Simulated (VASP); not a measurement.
# HPb4: relaxation of cell and atoms with PBE

Crystal: HPb4.

```
H Pb
1.0
     5.12443    0.00000    0.00000
     0.00000    5.12443    0.00000
     0.00000    0.00000    5.12443
H Pb
1 4
Direct
  0.50000 0.50000 0.50000
  0.00000 0.00000 0.00000
  0.50000 0.50000 0.00000
  0.50000 0.00000 0.50000
  0.00000 0.50000 0.50000
```

The cell was generated, and may not be a known phase.

- Program: VASP 6.6.1
- Task: relaxation of cell and atoms
- Functional: PBE
- Potentials or basis: VASP PAW PBE potentials, release 64 (H, Pb_d)
- Cutoff: 600 eV
- k mesh: 8 × 8 × 8
- Occupations: gaussian, width 0.1 eV
- Spin: no spin polarisation
- Dipole correction: no
- Further INCAR settings: ALGO = Normal; EDIFF = 1e-06; IBRION = 2; EDIFFG = -0.01; NSW = 100; ISIF = 3

* Relaxed volume: 26.41 Å³/atom
* Relaxed cell: a = 5.092 Å, b = 5.092 Å, c = 5.092 Å, α = 90.00°, β = 90.00°, γ = 90.00°
* Space group after relaxing (to 0.1 Å): Pm-3m (No. 221)
* Energy gained by relaxing: 1.3 meV/atom
* Ionic steps: 2
* Pressure after relaxing: 0.0 GPa
* Band gap on the k mesh: zero (an odd number of electrons rules out a gap without spin polarisation)

Step by step:
```
step  energy change (eV)  largest force (eV/Å)  pressure (GPa)  volume (Å³)
   1              0.0000                0.0000           -0.78       134.57
   2             -0.0066                0.0000           -0.05       132.04
```

Final structure:
```cif
data_structure
_symmetry_space_group_name_H-M 'P 1'
_symmetry_Int_Tables_number 1
_cell_length_a 5.0922
_cell_length_b 5.0922
_cell_length_c 5.0922
_cell_angle_alpha 90.000
_cell_angle_beta 90.000
_cell_angle_gamma 90.000
_cell_volume 132.04
loop_
_atom_site_label
_atom_site_type_symbol
_atom_site_fract_x
_atom_site_fract_y
_atom_site_fract_z
_atom_site_occupancy
H1 H 0.50000 0.50000 0.50000 1
Pb1 Pb 0.00000 0.00000 0.00000 1
Pb2 Pb 0.50000 0.50000 0.00000 1
Pb3 Pb 0.50000 0.00000 0.50000 1
Pb4 Pb 0.00000 0.50000 0.50000 1
```

Levels at points of the mesh, in eV from the Fermi level:
```tsv
k point	band 26	band 27	band 28	band 29	band 30	band 31
(0.00, 0.00, 0.00)	-3.18	-3.18	-1.26	1.59	1.59	1.59
(0.50, 0.00, 0.00)	-1.55	-1.55	-1.35	-1.35	0.19	1.44
(0.50, 0.50, 0.00)	-1.24	-1.23	-1.23	-0.03	0.30	0.30
(0.50, 0.50, 0.50)	-3.94	-3.94	-3.94	3.30	4.84	4.84
```

Run time: 2.4 min on 1 thread of Intel(R) Xeon(R) 6975P-C (Granite Rapids), on a shared host, peak memory 0.36 GiB.

Caveat: spin-orbit coupling is left out, which moves the levels of the heavy elements.
